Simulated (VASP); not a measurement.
# Be4H7 (Cmmm) in VASP: relaxation of cell and atoms with PBE

Aim: the relaxation of cell and atoms of Be4H7 with PBE.

All numbers are computed with VASP 6.6.1; they aren't measurements. Logs are shortened: lines on timing, memory, paths and dates and some standing lists are left out, and cuts for length are marked.

## (1) The cell of the first run

The structure is orthorhombic, space group Cmmm (No. 65). The conventional cell has a = 4.309 Å, b = 14.809 Å, c = 4.672 Å, α = 90.00°, β = 90.00°, γ = 90.00°. Be (site symmetry m2m) has 3 H at 1.34 to 1.38 Å within 1.8 Å. Within 1.8 Å of Be (site symmetry m2m) lie 4 H at 1.38 to 1.41 Å. Within 1.8 Å of H (site symmetry mmm) lie 2 Be at 1.34 Å. Within 1.8 Å of H (site symmetry m) lie 2 Be at 1.38 to 1.41 Å. H (site symmetry 2/m) has 2 Be at 1.38 Å within 1.8 Å.

The cell was generated, and may not be a known phase.

## (2) Relaxation of cell and atoms, PBE

INCAR reads:

```
SYSTEM = Be4H7
PREC = Accurate
ENCUT = 600
EDIFF = 1E-7
ISMEAR = 0
SIGMA = 0.1
LREAL = .False.
LASPH = .True.
NELM = 120
ALGO = Normal
ISIF = 3
LWAVE = .False.
LCHARG = .False.
GGA = PE
IBRION = 2
NSW = 100
EDIFFG = -0.01
GGA_COMPAT = .False.
NELMIN = 4
```

KPOINTS reads:

```
Automatic mesh
0
Gamma
  10 10 8
  0 0 0
```

POSCAR reads:

```
Be4H7
1.0
    2.1547053588     -7.4045247502      0.0000000000
    2.1547053588      7.4045247502      0.0000000000
    0.0000000000      0.0000000000      4.6715496464
Be H
4 7
Direct
    0.0903970600      0.9096029400      0.5000000000
    0.9096029400      0.0903970600      0.5000000000
    0.1914662934      0.8085337066      0.0000000000
    0.8085337066      0.1914662934      0.0000000000
    0.0000000000      0.0000000000      0.5000000000
    0.1330756185      0.8669243815      0.7614167482
    0.1330756185      0.8669243815      0.2385832518
    0.8669243815      0.1330756185      0.7614167482
    0.8669243815      0.1330756185      0.2385832518
    0.0000000000      0.5000000000      0.0000000000
    0.5000000000      0.0000000000      0.0000000000
```

Potentials or basis: VASP PAW PBE potentials, release 64 (Be, H).

On the command line:

```bash
$ cat potpaw_PBE.64/Be/POTCAR potpaw_PBE.64/H/POTCAR > POTCAR
$ mpirun -np 1 vasp_std > vasp.out
```

OUTCAR:

```text
SYSTEM = Be4H7
   PREC = Accurate
   ENCUT = 600
   EDIFF = 1E-7
   ISMEAR = 0
   LREAL = .False.
   LASPH = .True.
   NELM = 120
   ISIF = 3
   GGA = PE
   IBRION = 2
   NSW = 100
   EDIFFG = -0.01
   NELMIN = 4

 ion  position               nearest neighbor table
   1  0.090  0.910  0.500-   5 1.34   6 1.38   7 1.38
   2  0.910  0.090  0.500-   5 1.34   8 1.38   9 1.38
   3  0.191  0.809  0.000-  10 1.38  11 1.38   6 1.41   7 1.41
   4  0.809  0.191  0.000-  10 1.38  11 1.38   8 1.41   9 1.41
   5  0.000  0.000  0.500-   1 1.34   2 1.34
   6  0.133  0.867  0.761-   1 1.38   3 1.41
   7  0.133  0.867  0.239-   1 1.38   3 1.41
   8  0.867  0.133  0.761-   2 1.38   4 1.41
   9  0.867  0.133  0.239-   2 1.38   4 1.41
  10  0.000  0.500  0.000-   3 1.38   4 1.38
  11  0.500  0.000  0.000-   3 1.38   4 1.38

  LATTYP: Found a base centered orthorhombic cell.
 ALAT       =     4.3094107176
 B/A-ratio  =     3.4364442080
 C/A-ratio  =     1.0840344429

  Lattice vectors:

 A1 = (   2.1547053588,  -7.4045247502,   0.0000000000)
 A2 = (   2.1547053588,   7.4045247502,   0.0000000000)
 A3 = (   0.0000000000,   0.0000000000,   4.6715496464)

Analysis of symmetry for initial positions (statically):
=====================================================================
 Subroutine PRICEL returns:
 Original cell was already a primitive cell.

 Routine SETGRP: Setting up the symmetry group for a
 base centered orthorhombic supercell.

 Subroutine GETGRP returns: Found  8 space group operations
 (whereof  8 operations were pure point group operations)
 out of a pool of  8 trial point group operations.

The static configuration has the point symmetry D_2h.

Analysis of symmetry for dynamics (positions and initial velocities):
=====================================================================
 Subroutine PRICEL returns:
 Original cell was already a primitive cell.

 Routine SETGRP: Setting up the symmetry group for a
 base centered orthorhombic supercell.

 Subroutine GETGRP returns: Found  8 space group operations
 (whereof  8 operations were pure point group operations)
 out of a pool of  8 trial point group operations.

The dynamic configuration has the point symmetry D_2h.

 Subroutine INISYM returns: Found  8 space group operations
 (whereof  8 operations are pure point group operations),
 and found     1 'primitive' translations

----------------------------------------------------------------------------------------

                                     Primitive cell

  volume of cell :     149.0651

  direct lattice vectors                    reciprocal lattice vectors
     2.154705359 -7.404524750  0.000000000     0.232050288 -0.067526278  0.000000000
     2.154705359  7.404524750  0.000000000     0.232050288  0.067526278  0.000000000
     0.000000000  0.000000000  4.671549646     0.000000000  0.000000000  0.214061730

  length of vectors
     7.711662723  7.711662723  4.671549646     0.241675681  0.241675681  0.214061730

  position of ions in fractional coordinates (direct lattice)
     0.090397060  0.909602940  0.500000000
     0.909602940  0.090397060  0.500000000
     0.191466293  0.808533707  0.000000000
     0.808533707  0.191466293  0.000000000
     0.000000000  0.000000000  0.500000000
     0.133075619  0.866924381  0.761416748
     0.133075619  0.866924381  0.238583252
     0.866924381  0.133075619  0.761416748
     0.866924381  0.133075619  0.238583252
     0.000000000  0.500000000  0.000000000
     0.500000000  0.000000000  0.000000000

  ion indices of the primitive-cell ions
   primitive index   ion index
                 1           1
                 2           2
                 3           3
                 4           4
                 5           5
                 6           6
                 7           7
                 8           8
                 9           9
                10          10
                11          11

----------------------------------------------------------------------------------------

 KPOINTS: Automatic mesh

Automatic generation of k-mesh.
 Grid dimensions read from file:
 generate k-points for:   10   10    8

 Generating k-lattice:

  Cartesian coordinates                     Fractional coordinates (reciprocal lattice)
     0.023205029 -0.006752628  0.000000000     0.100000000  0.000000000  0.000000000
     0.023205029  0.006752628  0.000000000     0.000000000  0.100000000  0.000000000
     0.000000000  0.000000000  0.026757716     0.000000000  0.000000000  0.125000000

  Length of vectors
     0.024167568  0.024167568  0.026757716

  Shift w.r.t. Gamma in fractional coordinates (k-lattice)
     0.000000000  0.000000000  0.000000000

 Subroutine IBZKPT returns following result:
 ===========================================

 Found    155 irreducible k-points:

 Following reciprocal coordinates:
            Coordinates               Weight
  0.000000  0.000000  0.000000      1.000000
  0.100000 -0.000000  0.000000      4.000000
  0.200000 -0.000000  0.000000      4.000000
  0.300000  0.000000  0.000000      4.000000
  0.400000 -0.000000  0.000000      4.000000
  0.500000  0.000000  0.000000      2.000000
[... 16 lines left out ...]
  0.300000  0.300000  0.000000      2.000000
  0.400000  0.300000  0.000000      4.000000
 [... further k-points ...]
   k-points           NKPTS =    155   k-points in BZ     NKDIM =    155   number of bands    NBANDS=     13
   number of dos      NEDOS =    301   number of ions     NIONS =     11
   total plane-waves  NPLWV = 163840
   dimension x,y,z NGX =    64 NGY =   64 NGZ =   40
   dimension x,y,z NGXF=   128 NGYF=  128 NGZF=   80
   ions per type =               4   7
   NGX,Y,Z   is equivalent  to a cutoff of  13.80, 13.80, 14.23 a.u.
   NGXF,Y,Z  is equivalent  to a cutoff of  27.59, 27.59, 28.47 a.u.
 SYSTEM =  Be4H7
   PREC   = accura    normal or accurate (medium, high low for compatibility)
   ISTART =      0    job   : 0-new  1-cont  2-samecut
   ICHARG =      2    charge: 1-file 2-atom 10-const
   ISPIN  =      1    spin polarized calculation?
   LNONCOLLINEAR =      F non collinear calculations
   LSORBIT =      F    spin-orbit coupling
   LASPH  =      T    aspherical Exc in radial PAW
   ENCUT  =  600.0 eV  44.10 Ry    6.64 a.u.  15.40 15.40  9.33*2*pi/ulx,y,z
   NELM   =    120;   NELMIN=  4; NELMDL= -5     # of ELM steps
   EDIFF  = 0.1E-06   stopping-criterion for ELM
   LREAL  =      F    real-space projection
   EDIFFG = -.1E-01   stopping-criterion for IOM
   NSW    =    100    number of steps for IOM
   IBRION =      2    ionic relax: 0-MD 1-quasi-New 2-CG
   NFREE  =      1    steps in history (QN), initial steepest desc. (CG)
   ISIF   =      3    stress and relaxation
   ISYM   =      2    0-nonsym 1-usesym 2-fastsym
   POTIM  = 0.5000    time-step for ionic-motion
   TEBEG  =    0.0;   TEEND  =   0.0 temperature during run
   PSTRESS=    0.0 pullay stress
   NELECT =      15.0000    total number of electrons
   NUPDOWN=      -1.0000    fix difference up-down
   EMIN   =  10.00;   EMAX   =-10.00  energy-range for DOS
   EFERMI =   0.00;   METHOD = LEGACY
   ISMEAR =     0;   SIGMA  =   0.10  broadening in eV -4-tet -1-fermi 0-gaus
   EFERMI_NEDOS =   21; number of points for ismear=-14 and -15
   IALGO  =     38    algorithm
   IMIX   =      4    mixing-type and parameters
     AMIX     =   0.40;   BMIX     =  1.00
     AMIX_MAG =   1.60;   BMIX_MAG =  1.00
  volume/ion in A,a.u.               =      13.55        91.45
  Fermi-wavevector in a.u.,A,eV,Ry     =   0.761459  1.438949  7.888929  0.579820
  Thomas-Fermi vector in A             =   1.860704
   LORBIT       =      0    0 simple, 1 ext, 2 COOP (PROOUT), +10 PAW based schemes
   GGA     = PE    functional components
   LHFCALC =     F    Hartree Fock is set to
   AEXX    =    0.0000 exact exchange contribution
   IVDW    =     0    specifies the selected vdW correction
   LEPSILON=     F    determine dielectric tensor
   LRPA    =     F    only Hartree local field effects (RPA)
 conjugate gradient relaxation of ions
 non-spin polarized calculation
 Gauss-broadening in eV      SIGMA  =   0.10
  energy-cutoff  :      600.00
  volume of cell :      149.07
 maximum number of plane-waves:      5008
 NGX is ok and might be reduce to    64

--------------------------------------- Ionic step        1  -------------------------------------------

 number of electron      14.9999998 magnetization

 Free energy of the ion-electron system (eV)
  ---------------------------------------------------
  ext. energy  EPLUGINS =         0.00000000
  ---------------------------------------------------
  free energy    TOTEN  =       -36.21628820 eV

  energy without entropy =      -36.21288315  energy(sigma->0) =      -36.21458567

------------------------ aborting loop because EDIFF is reached ----------------------------------------

  FORCE on cell =-STRESS in cart. coord.  units (eV):
  Direction    XX          YY          ZZ          XY          YZ          ZX
  --------------------------------------------------------------------------------------
  -------------------------------------------------------------------------------------
  Total        0.1604094      0.0675018     -0.0001303     -0.0000000      0.0000000      0.0000000
  in kB        1.7241076      0.7255204     -0.0014000     -0.0000000      0.0000000      0.0000000
  external PRESSURE =       0.8160760 kB  Pullay stress =       0.0000000 kB
[... 255 lines left out ...]
  energy  without entropy=      -36.2131491781  energy(sigma->0) =      -36.21493083

--------------------------------------- Ionic step        7  -------------------------------------------

 number of electron      14.9999998 magnetization

 Free energy of the ion-electron system (eV)
  ---------------------------------------------------
  ext. energy  EPLUGINS =         0.00000000
  ---------------------------------------------------
  free energy    TOTEN  =       -36.21676986 eV

  energy without entropy =      -36.21314410  energy(sigma->0) =      -36.21495698

 E-fermi :   0.4419     XC(G=0):  -6.1703

 val. band max:        0.4307208290   @ k =   0.3000   0.0000   0.5000
 cond. band min:       0.4494048037   @ k =   0.2000   0.1000   0.5000
 fundamental gap:      0.0186839747
 Fermi energy:         0.4418696253

 k-point     1 :       0.0000    0.0000    0.0000
  band No.  band energies     occupation
      1      -9.4507      2.00000
      2      -7.8805      2.00000
      3      -7.5229      2.00000
      4      -5.6701      2.00000
      5      -5.4831      2.00000
      6      -5.2964      2.00000
      7      -4.7628      2.00000
      8       1.5784      0.00000
      9       1.8582      0.00000
     10       2.1189      0.00000
     11       2.6170      0.00000
     12       2.6262      0.00000
     13       3.3602      0.00000
[... 353 lines left out ...]
 k-point    24 :       0.4000    0.3000    0.0000
  band No.  band energies     occupation
      1      -8.8912      2.00000
      2      -8.5193      2.00000
      3      -6.5105      2.00000
      4      -6.1479      2.00000
      5      -5.4666      2.00000
      6      -5.4234      2.00000
      7      -5.4063      2.00000
      8       0.0807      2.00000
      9       1.0343      0.00000
     10       2.5579      0.00000
     11       2.6420      0.00000
     12       3.6844      0.00000
     13       3.8033      0.00000

 [... further k-points ...]

------------------------ aborting loop because EDIFF is reached ----------------------------------------

  FORCE on cell =-STRESS in cart. coord.  units (eV):
  Direction    XX          YY          ZZ          XY          YZ          ZX
  --------------------------------------------------------------------------------------
  -------------------------------------------------------------------------------------
  Total        0.0023474     -0.0153586      0.0081193     -0.0000000      0.0000000      0.0000000
  in kB        0.0251044     -0.1642512      0.0868313     -0.0000000      0.0000000      0.0000000
  external PRESSURE =      -0.0174385 kB  Pullay stress =       0.0000000 kB
[... 26 lines left out ...]
  FREE ENERGIE OF THE ION-ELECTRON SYSTEM (eV)
  ---------------------------------------------------
  free  energy   TOTEN  =       -36.2167698622 eV

  energy  without entropy=      -36.2131441022  energy(sigma->0) =      -36.21495698

 reached required accuracy - stopping structural energy minimisation
```

Wall time 40 min (1 thread of Oxide Virtual Turin-like, shared host); peak memory 0.62 GiB.

Results:

* Free energy: -36.2168 eV
* Relaxed volume: 13.62 Å³/atom
* Relaxed cell: a = 7.723 Å, b = 7.723 Å, c = 4.666 Å, α = 90.00°, β = 90.00°, γ = 147.43°
* Space group after relaxing (to 0.1 Å): Cmmm (No. 65)
* Energy gained by relaxing: 0.0 meV/atom
* Ionic steps: 7
* Pressure after relaxing: 0.0 GPa
* Band gap on the k mesh: zero (an odd number of electrons rules out a gap without spin polarisation)

The path:
```csv
step,energy change (eV),largest force (eV/Å),pressure (GPa),volume (Å³)
1,0.0000,0.0117,0.08,149.07
2,-0.0001,0.0102,0.06,149.21
3,-0.0003,0.0218,0.00,149.61
4,-0.0004,0.0156,-0.01,149.74
5,-0.0004,0.0143,-0.01,149.73
6,-0.0004,0.0110,-0.01,149.76
7,-0.0005,0.0019,0.00,149.81
```

Final structure:
```cif
data_structure
_symmetry_space_group_name_H-M 'P 1'
_symmetry_Int_Tables_number 1
_cell_length_a 7.7230
_cell_length_b 7.7230
_cell_length_c 4.6655
_cell_angle_alpha 90.000
_cell_angle_beta 90.000
_cell_angle_gamma 147.427
_cell_volume 149.81
loop_
_atom_site_label
_atom_site_type_symbol
_atom_site_fract_x
_atom_site_fract_y
_atom_site_fract_z
_atom_site_occupancy
Be1 Be 0.09028 0.90972 0.50000 1
Be2 Be 0.90972 0.09028 0.50000 1
Be3 Be 0.19163 0.80837 0.00000 1
Be4 Be 0.80837 0.19163 0.00000 1
H1 H 0.00000 0.00000 0.50000 1
H2 H 0.13297 0.86703 0.76163 1
H3 H 0.13297 0.86703 0.23837 1
H4 H 0.86703 0.13297 0.76163 1
H5 H 0.86703 0.13297 0.23837 1
H6 H 0.00000 0.50000 0.00000 1
H7 H 0.50000 0.00000 0.00000 1
```

Levels at points of the mesh, in eV from the Fermi level:
```csv
k point,band 4,band 5,band 6,band 7,band 8,band 9,band 10,band 11
"(0.00, 0.00, 0.00)",-6.11,-5.92,-5.74,-5.20,1.14,1.42,1.68,2.18
"(0.50, 0.00, 0.00)",-6.49,-5.98,-5.93,-5.79,-1.00,0.43,2.21,2.27
"(0.50, 0.50, 0.00)",-6.69,-5.98,-5.89,-5.21,1.57,1.58,1.82,2.04
"(0.00, 0.00, 0.50)",-7.08,-6.34,-6.33,-5.15,1.79,2.18,2.61,2.68
"(0.50, 0.00, 0.50)",-7.09,-6.27,-6.16,-6.11,-0.55,0.80,2.26,2.32
"(0.50, 0.50, 0.50)",-7.41,-6.16,-6.04,-5.15,1.33,1.67,1.89,3.07
```

Caveat: an odd number of electrons without spin polarisation forces a metal; a magnetic or distorted state may lie lower.
